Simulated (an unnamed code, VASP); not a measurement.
## Sc3BP2 in VASP and in the unnamed code

```
CELL_PARAMETERS angstrom
3.65329 0.00000 0.00000
-1.82665 3.16384 0.00000
0.00000 0.00000 9.07930
ATOMIC_POSITIONS crystal
Sc 0.66667 0.33333 0.84356
Sc 0.33333 0.66667 0.15644
Sc 0.00000 0.00000 0.50000
B 0.00000 0.00000 0.00000
P 0.33333 0.66667 0.67287
P 0.66667 0.33333 0.32713
```

Alike in both runs: task relaxation of cell and atoms; functional PBE; k mesh 12 × 12 × 4; occupations gaussian, width 0.1 eV; no spin polarisation.

|  | VASP | unnamed code |
| --- | --- | --- |
| version | VASP 6.6.1 | unnamed code |
| potentials or method | VASP PAW PBE potentials, release 64 (Sc_sv, B, P) | scalar-relativistic, plane waves, PAW |
| plane-wave cutoff (eV) | 600 | 420 |
| valence electrons in the cell | 46 | 46 |

|  | VASP | unnamed code | unnamed code less VASP |
| --- | --- | --- | --- |
| gap on the k mesh at the Fermi level, each at its own relaxed structure (eV) | none | none | - |
| relaxed volume (Å³/atom) | 17.54 | 17.50 | -0.034 |
| relaxed length of the cell vector where the two differ most in proportion (Å) | 3.643 | 3.641 | -0.0026 |

A gap of «none» marks a metal or a gap that the smearing closes.

How long it took:

|  | VASP | unnamed code |
| --- | --- | --- |
| wall time | not given | 69 s |
| run on | 1 core | 1 thread |
| processor | Intel Xeon 6975P-C (Granite Rapids) | Intel Xeon Platinum 8375C (Ice Lake) |
| launch command | `mpirun -np 1 vasp_std > vasp.out` | `dft run input.yaml --threads 1 --pin off --max-ram 2560MiB --backend cpu --events-out ev --progress --plain --runs-dir out` |

Each time is that of a single run on a host shared with other jobs, which can slow it. The unnamed code's time covers its whole relaxation, of 5 steps. The unnamed code was a development build.
